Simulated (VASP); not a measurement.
A run of VASP 6.6.1:

The input INCAR:

```
SYSTEM = AlNi
  PREC = Accurate
  ENCUT = 600
  EDIFF = 1E-7
  ISMEAR = -1
  SIGMA = 0.1
  LREAL = .FALSE.
  LASPH = .TRUE.
  NELM = 80
  ALGO = Normal
  ISIF = 4
  LWAVE = .FALSE.
  LCHARG = .FALSE.
  GGA = PE
  IBRION = 2
  NSW = 50
  EDIFFG = -0.005
```

File KPOINTS:

```
regular mesh
0
G
  11 11 7
  0 0 0
```

File POSCAR:

```
AlNi
1.0
    2.9626370905      0.0000000000      0.0000000000
   -1.4813185453      2.5657189826      0.0000000000
    0.0000000000      0.0000000000      4.1169646249
Ni Al
2 2
Direct
    0.0000000000      0.0000000000      0.0000000000
    0.0000000000      0.0000000000      0.5000000000
    0.3333333333      0.6666666667      0.2500000000
    0.6666666667      0.3333333333      0.7500000000
```

Potentials or basis: VASP PAW PBE potentials, release 64 (Ni, Al).

Launch:

```sh
$ cat potpaw_PBE.64/Ni/POTCAR potpaw_PBE.64/Al/POTCAR > POTCAR
$ mpirun -np 1 vasp_std > vasp.out
```

Hardware: 1 thread of AMD EPYC 9R45 96-Core Processor (Zen 5), on a shared host.

Task: Estimate the wall time of this run.

Result: Run time: 3 min on 1 thread of AMD EPYC 9R45 96-Core Processor (Zen 5) (shared host), peak memory 0.15 GiB. Counts: scf iterations 93, k points 64, ion steps 10.
